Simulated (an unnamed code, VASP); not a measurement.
## HgTe in VASP and in the unnamed code

```
Hg Te
1.0
     4.70197    0.00000    0.00000
     0.00000    6.64960    0.00000
     0.00000    0.00000   24.40395
Hg Te
5 5
Direct
  0.50000 0.54957 0.33121
  0.00000 0.97680 0.39757
  0.50000 0.49452 0.50000
  0.00000 0.97688 0.60245
  0.50000 0.54958 0.66879
  0.00000 0.74992 0.29905
  0.50000 0.22922 0.40595
  0.00000 0.74433 0.50000
  0.50000 0.22925 0.59404
  0.00000 0.74992 0.70095
```

Alike in both runs: functional PBE; k mesh 8 × 5 × 1; occupations gaussian, width 0.1 eV; no spin polarisation.

The unnamed code relaxed the structure, and its values are those at the end. VASP's run is a single point on that final structure, the one shown.

|  | VASP | unnamed code |
| --- | --- | --- |
| version | VASP 6.6.1 | unnamed code |
| potentials or method | VASP PAW PBE potentials, release 64 (Hg, Te), cutoff 520 eV | scalar-relativistic, plane waves, PAW |
| valence electrons in the cell | 90 | 180 |

The unnamed code gave:

* gap on the k mesh at the Fermi level (eV): 0.36
* least direct gap on the mesh (eV): 0.36
* rms of the force components (eV/Å): 0.005

Question: Estimate VASP's values.

Answer: gap on the k mesh at the Fermi level (eV): 0.35; least direct gap on the mesh (eV): 0.35; rms of the force components (eV/Å): 0.009.

With one functional, cell and mesh, what is left measures potentials, basis and numerics. VASP's potentials hold 90 valence electrons a cell and the unnamed code's 180, so a difference there can come from the potentials and not from the codes. The unnamed code's warnings: xc potential rough in thin density.

Neither program's run includes spin-orbit coupling.

Cost of the runs:

|  | VASP | unnamed code |
| --- | --- | --- |
| wall time | not given | 223 s |
| run on | 1 core | 4 threads |
| processor | Intel Xeon Platinum 8488C (Sapphire Rapids) | Arm Neoverse V2 |
| launch command | `mpirun -np 1 vasp_std > vasp.out` | `dft run input.yaml --threads 4 --pin off --max-ram 9216MiB --backend cpu --events-out ev --progress --plain --runs-dir out` |

Each run was timed once on a host shared with other jobs, which can slow it. The unnamed code's time covers its whole relaxation, of 6 steps. The unnamed code was a development build. These times show the scale of the cost.
